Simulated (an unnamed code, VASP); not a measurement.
# Cl: VASP beside the unnamed code

Contents of INCAR:

```
SYSTEM = Cl
ALGO = Normal
EDIFF = 1E-7
EDIFFG = -0.3
ENCUT = 520
GGA = PE
IBRION = 2
ISIF = 2
ISMEAR = -1
LASPH = .TRUE.
LCHARG = .FALSE.
LREAL = Auto
LWAVE = .FALSE.
NELM = 100
NSW = 35
PREC = Accurate
SIGMA = 0.05
```

File KPOINTS:

```
k-points
0
G
  1 1 1
  0 0 0
```

File POSCAR:

```
Cl
1.0
    8.4343270000      0.0000000000      0.0000000000
    0.0000000000      8.4343270000      0.0000000000
    0.0000000000      0.0000000000      8.4343270000
Cl
16
Direct
    0.9990879000     -0.0205158000      0.3489954000
    0.9549492000      0.0517707000      0.1255978000
    0.4974431000      0.3330764000      0.4783997000
    0.2678527000      0.3393117000      0.4126014000
    0.0685615000      0.4535978000      0.8727990000
    0.0202175000      0.2504679000      0.7566905000
    0.4780612000      0.8925644000      0.4697040000
    0.5635478000      0.8627142000      0.2486133000
    0.8550170000      0.6431054000      0.2299671000
    0.7398757000      0.5360147000      0.0500945000
    0.5379363000      0.2183752000      1.0917772000
    0.6417109000      0.1771400000      0.8805651000
    0.2526687000      0.8246372000      0.8450717000
    0.4526371000      0.6970402000      0.8735618000
    0.1438391000      0.7350191000      0.5029911000
   -0.0131635000      0.7432807000      0.6828855000
```

Input for the unnamed code:

```yaml
accuracy: low
crystal:
  lattice:
    - [8.434327, 0.0, 0.0]
    - [0.0, 8.434327, 0.0]
    - [0.0, 0.0, 8.434327]
  atoms:
    - { symbol: Cl, position: [0.9990879, -0.0205158, 0.3489954] }
    - { symbol: Cl, position: [0.9549492, 0.0517707, 0.1255978] }
    - { symbol: Cl, position: [0.4974431, 0.3330764, 0.4783997] }
    - { symbol: Cl, position: [0.2678527, 0.3393117, 0.4126014] }
    - { symbol: Cl, position: [0.0685615, 0.4535978, 0.872799] }
    - { symbol: Cl, position: [0.0202175, 0.2504679, 0.7566905] }
    - { symbol: Cl, position: [0.4780612, 0.8925644, 0.469704] }
    - { symbol: Cl, position: [0.5635478, 0.8627142, 0.2486133] }
    - { symbol: Cl, position: [0.855017, 0.6431054, 0.2299671] }
    - { symbol: Cl, position: [0.7398757, 0.5360147, 0.0500945] }
    - { symbol: Cl, position: [0.5379363, 0.2183752, 1.0917772] }
    - { symbol: Cl, position: [0.6417109, 0.17714, 0.8805651] }
    - { symbol: Cl, position: [0.2526687, 0.8246372, 0.8450717] }
    - { symbol: Cl, position: [0.4526371, 0.6970402, 0.8735618] }
    - { symbol: Cl, position: [0.1438391, 0.7350191, 0.5029911] }
    - { symbol: Cl, position: [-0.0131635, 0.7432807, 0.6828855] }
basis:
  ecutwfc: 420.0
kpoints:
  mp_grid: { grid: [1, 1, 1] }
hamiltonian:
  xc: pbe
scf:
  occupations: { method: fermi_dirac, width: 0.05 }
  lower_state_search: "off"
relax:
  f_tol: 0.3
  max_steps: 15
  adjacent_minimum: "off"
output:
  write_density: true
  write_potential: true
  elf: true
  volumetric_format: npy
```

Alike in both runs: task relaxation of the atoms; functional PBE; k mesh 1 × 1 × 1; occupations fermi-dirac, width 0.05 eV; no spin polarisation.

|  | VASP | unnamed code |
| --- | --- | --- |
| version | VASP 6.6.1 | unnamed code |
| potentials or method | VASP PAW PBE potentials, release 64 (Cl) | scalar-relativistic, plane waves, PAW |
| plane-wave cutoff (eV) | 520 | 420 |
| valence electrons in the cell | 112 | 112 |

```tsv
	VASP	unnamed code	unnamed code less VASP
gap on the k mesh at the Fermi level, each at its own relaxed structure (eV)	2.39	2.22	-0.170
```

Time and hardware:

|  | VASP | unnamed code |
| --- | --- | --- |
| wall time | not given | 36 s |
| run on | 1 core | 1 thread |
| processor | Intel Xeon Platinum 8175M (Skylake/Cascade Lake) | Arm Neoverse V2 |
| launch command | `mpirun -np 1 vasp_gam > vasp.out` | `dft run input.yaml --threads 1 --pin off --max-ram 3072MiB --backend cpu --events-out ev --progress --plain --runs-dir out` |

Each time is that of a single run on a host shared with other jobs, which can slow it. The unnamed code's time covers its whole relaxation, of 14 steps. The unnamed code was a development build. These times show the scale of the cost.
